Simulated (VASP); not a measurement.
# Mg5SiN2 (P4/mmm) in VASP: further runs

Runs on Mg5SiN2. Level: PBE. Tasks: single point.

Program: VASP 6.6.1. These are calculated values, not measurements. Logs are shortened: lines on timing, memory, paths and dates and some standing lists are left out, and cuts for length are marked.

### 1 The cell of the first run

Symmetry: P4/mmm, No. 123, tetragonal system. The conventional cell has a = 3.863 Å, b = 3.863 Å, c = 8.212 Å, α = 90.00°, β = 90.00°, γ = 90.00°. Within 3.6 Å of Mg (site symmetry 2mm) lie 6 Mg at 2.73 to 2.87 Å and 2 Si at 2.76 Å and 4 N at 2.76 to 2.87 Å. Mg (site symmetry 4/mmm) has 4 N at 2.73 Å and 8 Mg at 2.87 Å within 3.6 Å. Within 3.6 Å of Si (site symmetry 4/mmm) lie 4 N at 2.73 Å and 8 Mg at 2.76 Å. N (site symmetry 4/mmm) has 12 Mg at 2.73 to 2.87 Å within 3.6 Å. Within 3.6 Å of N (site symmetry 4/mmm) lie 4 Si at 2.73 Å and 8 Mg at 2.76 Å.

The cell was built from a structure type or drawn by symmetry, and may not be a known phase.

### 2 Single point, PBE

Input file INCAR:

```
PREC = Accurate
ENCUT = 600
EDIFF = 1E-6
ISMEAR = 0
SIGMA = 0.15
LREAL = False
LASPH = True
NELM = 120
ALGO = Normal
ISIF = 2
LWAVE = False
LCHARG = True
GGA = PE
LELF = True
LVHAR = True
NBANDS = 22
GGA_COMPAT = False
```

Input file KPOINTS:

```
Automatic mesh
0
Gamma
  3 3 2
```

Input file POSCAR:

```
Mg5SiN2
1.0
    3.8628730860      0.0000000000      0.0000000000
    0.0000000000      3.8628730860      0.0000000000
    0.0000000000      0.0000000000      8.2124917566
Mg Si N
5 1 2
Direct
    0.0000000000      0.5000000000      0.2592166199
    0.5000000000      0.0000000000      0.7407833801
    0.5000000000      0.0000000000      0.2592166199
    0.0000000000      0.5000000000      0.7407833801
    0.5000000000      0.5000000000      0.0000000000
    0.0000000000      0.0000000000      0.5000000000
    0.0000000000      0.0000000000      0.0000000000
    0.5000000000      0.5000000000      0.5000000000
```

Potentials or basis: VASP PAW PBE potentials, release 64 (Mg, Si, N).

Launch:

```bash
cat potpaw_PBE.64/Mg/POTCAR potpaw_PBE.64/Si/POTCAR potpaw_PBE.64/N/POTCAR > POTCAR
mpirun -np 1 vasp_std > vasp.out
```

OUTCAR:

```text
PREC = Accurate
   ENCUT = 600
   EDIFF = 1E-6
   ISMEAR = 0
   LREAL = False
   LASPH = True
   NELM = 120
   ISIF = 2
   GGA = PE

 ion  position               nearest neighbor table
   1  0.000  0.500  0.259-   3 2.73   3 2.73   3 2.73   3 2.73   6 2.76   6 2.76   5 2.87   5 2.87

   2  0.500  0.000  0.741-   4 2.73   4 2.73   4 2.73   4 2.73   6 2.76   6 2.76   5 2.87   5 2.87

   3  0.500  0.000  0.259-   1 2.73   1 2.73   1 2.73   1 2.73   6 2.76   6 2.76   5 2.87   5 2.87

   4  0.000  0.500  0.741-   2 2.73   2 2.73   2 2.73   2 2.73   6 2.76   6 2.76   5 2.87   5 2.87

   5  0.500  0.500  0.000-   1 2.87   2 2.87   3 2.87   4 2.87   2 2.87   3 2.87   1 2.87   4 2.87

   6  0.000  0.000  0.500-   1 2.76   2 2.76   3 2.76   4 2.76   1 2.76   4 2.76   2 2.76   3 2.76

   7  0.000  0.000  0.000-
   8  0.500  0.500  0.500-

  LATTYP: Found a simple tetragonal cell.
 ALAT       =     3.8628730860
 C/A-ratio  =     2.1260061032

  Lattice vectors:

 A1 = (   3.8628730860,   0.0000000000,   0.0000000000)
 A2 = (   0.0000000000,   3.8628730860,   0.0000000000)
 A3 = (   0.0000000000,   0.0000000000,   8.2124917566)

Analysis of symmetry for initial positions (statically):
=====================================================================
 Subroutine PRICEL returns:
 Original cell was already a primitive cell.

 Routine SETGRP: Setting up the symmetry group for a
 simple tetragonal supercell.

 Subroutine GETGRP returns: Found 16 space group operations
 (whereof 16 operations were pure point group operations)
 out of a pool of 16 trial point group operations.

The static configuration has the point symmetry D_4h.

Analysis of symmetry for dynamics (positions and initial velocities):
=====================================================================
 Subroutine PRICEL returns:
 Original cell was already a primitive cell.

 Routine SETGRP: Setting up the symmetry group for a
 simple tetragonal supercell.

 Subroutine GETGRP returns: Found 16 space group operations
 (whereof 16 operations were pure point group operations)
 out of a pool of 16 trial point group operations.

The dynamic configuration has the point symmetry D_4h.

 Subroutine INISYM returns: Found 16 space group operations
 (whereof 16 operations are pure point group operations),
 and found     1 'primitive' translations

----------------------------------------------------------------------------------------

                                     Primitive cell

  volume of cell :     122.5451

  direct lattice vectors                    reciprocal lattice vectors
     3.862873086  0.000000000  0.000000000     0.258874671  0.000000000  0.000000000
     0.000000000  3.862873086  0.000000000     0.000000000  0.258874671  0.000000000
     0.000000000  0.000000000  8.212491757     0.000000000  0.000000000  0.121765723

  length of vectors
     3.862873086  3.862873086  8.212491757     0.258874671  0.258874671  0.121765723

  position of ions in fractional coordinates (direct lattice)
     0.000000000  0.500000000  0.259216620
     0.500000000  0.000000000  0.740783380
     0.500000000  0.000000000  0.259216620
     0.000000000  0.500000000  0.740783380
     0.500000000  0.500000000  0.000000000
     0.000000000  0.000000000  0.500000000
     0.000000000  0.000000000  0.000000000
     0.500000000  0.500000000  0.500000000

  ion indices of the primitive-cell ions
   primitive index   ion index
                 1           1
                 2           2
                 3           3
                 4           4
                 5           5
                 6           6
                 7           7
                 8           8

----------------------------------------------------------------------------------------

 KPOINTS: Automatic mesh

Automatic generation of k-mesh.
 Grid dimensions read from file:
 generate k-points for:    3    3    2

 Generating k-lattice:

  Cartesian coordinates                     Fractional coordinates (reciprocal lattice)
     0.086291557  0.000000000  0.000000000     0.333333333  0.000000000  0.000000000
     0.000000000  0.086291557  0.000000000     0.000000000  0.333333333  0.000000000
     0.000000000  0.000000000  0.060882862     0.000000000  0.000000000  0.500000000

  Length of vectors
     0.086291557  0.086291557  0.060882862

  Shift w.r.t. Gamma in fractional coordinates (k-lattice)
     0.000000000  0.000000000  0.000000000

 Subroutine IBZKPT returns following result:
 ===========================================

 Found      6 irreducible k-points:

 Following reciprocal coordinates:
            Coordinates               Weight
  0.000000  0.000000  0.000000      1.000000
  0.333333  0.000000  0.000000      4.000000
  0.333333  0.333333  0.000000      4.000000
  0.000000  0.000000  0.500000      1.000000
  0.333333  0.000000  0.500000      4.000000
  0.333333  0.333333  0.500000      4.000000
   k-points           NKPTS =      6   k-points in BZ     NKDIM =      6   number of bands    NBANDS=     22
   number of dos      NEDOS =    301   number of ions     NIONS =      8
   total plane-waves  NPLWV =  71680
   dimension x,y,z NGX =    32 NGY =   32 NGZ =   70
   dimension x,y,z NGXF=    64 NGYF=   64 NGZF=  140
   ions per type =               5   1   2
   NGX,Y,Z   is equivalent  to a cutoff of  13.77, 13.77, 14.17 a.u.
   NGXF,Y,Z  is equivalent  to a cutoff of  27.54, 27.54, 28.34 a.u.
 SYSTEM =  unknown system
   PREC   = accura    normal or accurate (medium, high low for compatibility)
   ISTART =      0    job   : 0-new  1-cont  2-samecut
   ICHARG =      2    charge: 1-file 2-atom 10-const
   ISPIN  =      1    spin polarized calculation?
   LNONCOLLINEAR =      F non collinear calculations
   LSORBIT =      F    spin-orbit coupling
   LASPH  =      T    aspherical Exc in radial PAW
   ENCUT  =  600.0 eV  44.10 Ry    6.64 a.u.   7.72  7.72 16.40*2*pi/ulx,y,z
   NELM   =    120;   NELMIN=  2; NELMDL= -5     # of ELM steps
   EDIFF  = 0.1E-05   stopping-criterion for ELM
   LREAL  =      F    real-space projection
   EDIFFG = 0.1E-04   stopping-criterion for IOM
   NSW    =      0    number of steps for IOM
   IBRION =     -1    ionic relax: 0-MD 1-quasi-New 2-CG
   NFREE  =      0    steps in history (QN), initial steepest desc. (CG)
   ISIF   =      2    stress and relaxation
   ISYM   =      2    0-nonsym 1-usesym 2-fastsym
   POTIM  = 0.5000    time-step for ionic-motion
   TEBEG  =    0.0;   TEEND  =   0.0 temperature during run
   PSTRESS=    0.0 pullay stress
   NELECT =      24.0000    total number of electrons
   NUPDOWN=      -1.0000    fix difference up-down
   EMIN   =  10.00;   EMAX   =-10.00  energy-range for DOS
   EFERMI =   0.00;   METHOD = LEGACY
   ISMEAR =     0;   SIGMA  =   0.15  broadening in eV -4-tet -1-fermi 0-gaus
   EFERMI_NEDOS =   21; number of points for ismear=-14 and -15
   IALGO  =     38    algorithm
   IMIX   =      4    mixing-type and parameters
     AMIX     =   0.40;   BMIX     =  1.00
     AMIX_MAG =   1.60;   BMIX_MAG =  1.00
  volume/ion in A,a.u.               =      15.32       103.37
  Fermi-wavevector in a.u.,A,eV,Ry     =   0.950707  1.796575 12.297538  0.903844
  Thomas-Fermi vector in A             =   2.079109
   LORBIT       =      0    0 simple, 1 ext, 2 COOP (PROOUT), +10 PAW based schemes
   GGA     = PE    functional components
   LHFCALC =     F    Hartree Fock is set to
   AEXX    =    0.0000 exact exchange contribution
   IVDW    =     0    specifies the selected vdW correction
   LEPSILON=     F    determine dielectric tensor
   LRPA    =     F    only Hartree local field effects (RPA)
 non-spin polarized calculation
 Gauss-broadening in eV      SIGMA  =   0.15
  energy-cutoff  :      600.00
  volume of cell :      122.55
 maximum number of plane-waves:      4097
 NGX is ok and might be reduce to    32
   NGX = 15   NGY = 15   NGZ = 33

 number of electron      23.9999998 magnetization

 Free energy of the ion-electron system (eV)
  ---------------------------------------------------
  ext. energy  EPLUGINS =         0.00000000
  ---------------------------------------------------
  free energy    TOTEN  =       -24.35071716 eV

  energy without entropy =      -24.26593782  energy(sigma->0) =      -24.30832749

 E-fermi :   4.5574     XC(G=0):  -9.7697

 val. band max:        4.5185480703   @ k =   0.3333   0.3333   0.0000
 cond. band min:       4.5602018382   @ k =   0.0000   0.0000   0.5000
 fundamental gap:      0.0416537679
 Fermi energy:         4.5574110985

 k-point     1 :       0.0000    0.0000    0.0000
  band No.  band energies     occupation
      1      -9.4163      2.00000
      2      -8.2308      2.00000
      3      -3.1240      2.00000
      4      -2.3515      2.00000
      5       0.6560      2.00000
      6       1.2443      2.00000
[... 14 lines left out ...]
     21       9.6659      0.00000
     22       9.6659      0.00000

 k-point     2 :       0.3333    0.0000    0.0000
  band No.  band energies     occupation
      1      -9.0317      2.00000
      2      -8.0341      2.00000
      3      -4.0955      2.00000
      4      -1.3437      2.00000
      5      -0.3619      2.00000
      6       1.3003      2.00000
[... 14 lines left out ...]
     21       9.5996      0.00000
     22      10.4208      0.00000

 k-point     3 :       0.3333    0.3333    0.0000
  band No.  band energies     occupation
      1      -8.7682      2.00000
      2      -7.8721      2.00000
      3      -3.7005      2.00000
      4      -0.6291      2.00000
      5      -0.4132      2.00000
      6       0.2051      2.00000
[... 14 lines left out ...]
     21       9.4926      0.00000
     22       9.5122      0.00000

 k-point     4 :       0.0000    0.0000    0.5000
  band No.  band energies     occupation
      1      -9.4061      2.00000
      2      -8.2509      2.00000
      3      -3.2391      2.00000
      4      -1.9612      2.00000
      5      -0.0417      2.00000
      6       1.2542      2.00000
[... 14 lines left out ...]
     21       9.1216      0.00000
     22       9.1216      0.00000

 k-point     5 :       0.3333    0.0000    0.5000
  band No.  band energies     occupation
      1      -9.0276      2.00000
      2      -8.0385      2.00000
      3      -4.1439      2.00000
      4      -1.2727      2.00000
      5       0.4104      2.00000
      6       0.5115      2.00000
[... 14 lines left out ...]
     21       9.9747      0.00000
     22      10.0960      0.00000

 k-point     6 :       0.3333    0.3333    0.5000
  band No.  band energies     occupation
      1      -8.7668      2.00000
      2      -7.8722      2.00000
      3      -3.7375      2.00000
      4      -0.5978      2.00000
      5      -0.5052      2.00000
      6       0.9521      2.00000
[... 14 lines left out ...]
     21       9.6283      0.00000
     22      10.2802      0.00000

------------------------ aborting loop because EDIFF is reached ----------------------------------------

  FORCE on cell =-STRESS in cart. coord.  units (eV):
  Direction    XX          YY          ZZ          XY          YZ          ZX
  --------------------------------------------------------------------------------------
  -------------------------------------------------------------------------------------
  Total        0.3924112      0.3924112     -0.6858762      0.0000000     -0.0000000      0.0000000
  in kB        5.1304581      5.1304581     -8.9672757      0.0000000     -0.0000000      0.0000000
  external PRESSURE =       0.4312135 kB  Pullay stress =       0.0000000 kB

 VOLUME and BASIS-vectors are now :
 -----------------------------------------------------------------------------
  energy-cutoff  :      600.00
  volume of cell :      122.55
      direct lattice vectors                 reciprocal lattice vectors
     3.862873086  0.000000000  0.000000000     0.258874671  0.000000000  0.000000000
     0.000000000  3.862873086  0.000000000     0.000000000  0.258874671  0.000000000
     0.000000000  0.000000000  8.212491757     0.000000000  0.000000000  0.121765723

 POSITION                                       TOTAL-FORCE (eV/Angst)
 -----------------------------------------------------------------------------------
      0.00000      1.93144      2.12881         0.000000      0.000000      0.007912
      1.93144      0.00000      6.08368        -0.000000     -0.000000     -0.007912
      1.93144      0.00000      2.12881         0.000000      0.000000      0.007912
      0.00000      1.93144      6.08368        -0.000000      0.000000     -0.007912
      1.93144      1.93144      0.00000        -0.000000      0.000000      0.000000
      0.00000      0.00000      4.10625        -0.000000      0.000000      0.000000
      0.00000      0.00000      0.00000        -0.000000      0.000000      0.000000
      1.93144      1.93144      4.10625        -0.000000      0.000000      0.000000
 -----------------------------------------------------------------------------------
    total drift:                                0.000000      0.000000      0.000000

  FREE ENERGIE OF THE ION-ELECTRON SYSTEM (eV)
  ---------------------------------------------------
  free  energy   TOTEN  =       -24.3507171599 eV

  energy  without entropy=      -24.2659378213  energy(sigma->0) =      -24.30832749
```

Run time: 46 s. Hardware: 1 thread of AMD EPYC 7R43 (Zen 3), shared host; peak memory 0.21 GiB.

What came out:

```yaml
Free_energy: -24.3507 eV
Pressure: 0.0 GPa
Largest_force: 0.008 eV/Å
Band_gap_on_the_k_mesh: zero (bands 12 and 13 overlap by 1.08 eV)
```

Forces in eV/Å, atoms in the order of the input:
```
Mg   0.000  0.000  0.008
Mg   0.000  0.000 -0.008
Mg   0.000  0.000  0.008
Mg   0.000  0.000 -0.008
Mg   0.000  0.000  0.000
Si   0.000  0.000  0.000
N    0.000  0.000  0.000
N    0.000  0.000  0.000
```

Stress tensor (GPa, compression positive):
```
 0.51  0.00  0.00
 0.00  0.51  0.00
 0.00  0.00 -0.90
```

Caveat: the k points lie up to 0.54 Å⁻¹ apart, too coarse for converged energies and pressures of a metal.

### 3 Single point, PBE

This run uses another cell than the first one, of 15.85 Å³/atom.

INCAR: that of step 2 with these lines changed.

```diff
@@ -11,6 +11,4 @@
 LWAVE = False
-LCHARG = True
+LCHARG = False
 GGA = PE
-LELF = True
-LVHAR = True
 NBANDS = 22
```

KPOINTS is that of step 2.

Input file POSCAR:

```
Mg5SiN2
1.0
    4.5231374073      0.0000000000      0.0000000000
    0.0000000000      4.5231374073      0.0000000000
    0.0000000000      0.0000000000      6.1972688708
Mg Si N
5 1 2
Direct
    0.5000000000      0.0000000000      0.2750726927
    0.0000000000      0.5000000000      0.2750726927
    0.5000000000      0.0000000000      0.7249273073
    0.0000000000      0.5000000000      0.7249273073
    0.0000000000      0.0000000000      0.0000000000
    0.5000000000      0.5000000000      0.5000000000
    0.5000000000      0.5000000000      0.0000000000
    0.0000000000      0.0000000000      0.5000000000
```

Potentials or basis: VASP PAW PBE potentials, release 64 (Mg, Si, N).

Launch:

```bash
cat potpaw_PBE.64/Mg/POTCAR potpaw_PBE.64/Si/POTCAR potpaw_PBE.64/N/POTCAR > POTCAR
mpirun -np 1 vasp_std > vasp.out
```

Run time: 29 s. Hardware: 1 thread of AMD EPYC 7R43 (Zen 3), shared host; peak memory 0.21 GiB.

It converged, with:

```yaml
Free_energy: -24.4187 eV
Pressure: 0.4 GPa
Largest_force: 0.017 eV/Å
Band_gap_on_the_k_mesh: zero (bands 12 and 13 overlap by 0.87 eV)
```

Forces on the atoms (eV/Å):
```
Mg   0.000  0.000 -0.017
Mg   0.000  0.000 -0.017
Mg   0.000  0.000  0.017
Mg   0.000  0.000  0.017
Mg   0.000  0.000  0.000
Si   0.000  0.000  0.000
N    0.000  0.000  0.000
N    0.000  0.000  0.000
```

Stress tensor (GPa, compression positive):
```
0.31 0.00 0.00
0.00 0.31 0.00
0.00 0.00 0.51
```

Levels at points of the mesh, in eV from the Fermi level:
```
           k point  band 8  band 9  band 10  band 11  band 12  band 13  band 14  band 15
(0.00, 0.00, 0.00)   -2.74   -2.62    -2.62    -0.48     0.19     0.19     0.70     1.90
(0.00, 0.00, 0.50)   -3.09   -2.80    -1.66    -1.22     0.01     0.03     0.03     0.14
```

Caveat: the k points lie up to 0.51 Å⁻¹ apart, too coarse for converged energies and pressures of a metal.

### 4 Single point, PBE

This run uses another cell than the first one, of 21.16 Å³/atom.

Input file INCAR:

```
  ALGO = Normal
  EDIFF = 1E-6
  ENCUT = 600
  GGA = PE
  GGA_COMPAT = False
  ISIF = 2
  ISMEAR = 0
  LASPH = True
  LCHARG = False
  LREAL = False
  LWAVE = False
  NBANDS = 22
  NELM = 120
  PREC = Accurate
  SIGMA = 0.15
```

Input file KPOINTS:

```
k-points
0
Gamma
  2 2 3
```

Input file POSCAR:

```
Mg5SiN2
1.0
    6.3328582310      0.0000000000      0.0000000000
    0.0000000000      6.3328582310      0.0000000000
    0.0000000000      0.0000000000      4.2199823867
Mg Si N
5 1 2
Direct
    0.3084308740      0.0000000000      0.0000000000
    0.6915691260      0.0000000000      0.0000000000
    0.0000000000      0.3084308740      0.0000000000
    0.0000000000      0.6915691260      0.0000000000
    0.5000000000      0.5000000000      0.5000000000
    0.5000000000      0.5000000000      0.0000000000
    0.0000000000      0.5000000000      0.5000000000
    0.5000000000      0.0000000000      0.5000000000
```

Launch:

```bash
cat potpaw_PBE.64/Mg/POTCAR potpaw_PBE.64/Si/POTCAR potpaw_PBE.64/N/POTCAR > POTCAR
mpirun -np 1 vasp_std > vasp.out
```

Wall time 55 s (1 thread of AMD EPYC 7R43 (Zen 3), shared host); peak memory 0.28 GiB.

The run converged. Its results:

```
Free energy            : -21.4583 eV
Pressure               : 0.1 GPa
Largest force          : 0.080 eV/Å
Band gap on the k mesh : zero (bands 12 and 13 overlap by 1.21 eV)
```

Forces on the atoms (eV/Å):
```
Mg   0.080  0.000  0.000
Mg  -0.080  0.000  0.000
Mg   0.000  0.080  0.000
Mg   0.000 -0.080  0.000
Mg   0.000  0.000  0.000
Si   0.000  0.000  0.000
N    0.000  0.000  0.000
N    0.000  0.000  0.000
```

Stress tensor (GPa, compression positive):
```
-0.08  0.00  0.00
 0.00 -0.08  0.00
 0.00  0.00  0.41
```

Levels at points of the mesh, in eV from the Fermi level:
| k point | band 9 | band 10 | band 11 | band 12 | band 13 | band 14 | band 15 | band 16 |
| --- | --- | --- | --- | --- | --- | --- | --- | --- |
| (0.00, 0.00, 0.00) | -1.08 | -1.08 | 0.07 | 0.98 | 0.98 | 1.10 | 1.94 | 1.94 |
| (0.50, 0.00, 0.00) | -0.98 | -0.88 | -0.14 | -0.11 | -0.09 | 0.96 | 1.73 | 3.28 |
| (0.50, 0.50, 0.00) | -0.89 | -0.72 | -0.63 | -0.31 | 0.22 | 2.09 | 2.09 | 3.02 |

Caveat: the k points lie up to 0.50 Å⁻¹ apart, too coarse for converged energies and pressures of a metal.

### 5 Summary

```tsv
cell	k mesh	gap on the mesh (eV)	pressure (GPa)	largest force (eV/Å)
a = 3.863, b = 3.863, c = 8.212 Å, 8 atoms, atomic positions A	3 × 3 × 2	none	0.0	0.01
a = 4.523, b = 4.523, c = 6.197 Å, 8 atoms, atomic positions B	3 × 3 × 2	none	0.4	0.02
a = 6.333, b = 6.333, c = 4.220 Å, 8 atoms, atomic positions C	2 × 2 × 3	none	0.1	0.08
```

Alike in all rows: task single point; level PBE; potentials or basis VASP PAW PBE potentials, release 64 (Mg, Si, N); no spin polarisation; cutoff (eV) 600; smearing gaussian 0.15 eV.

Caveats: all runs use coarse meshes.

Total energies depend on the potentials used, so only differences within one code and one set of settings carry meaning.
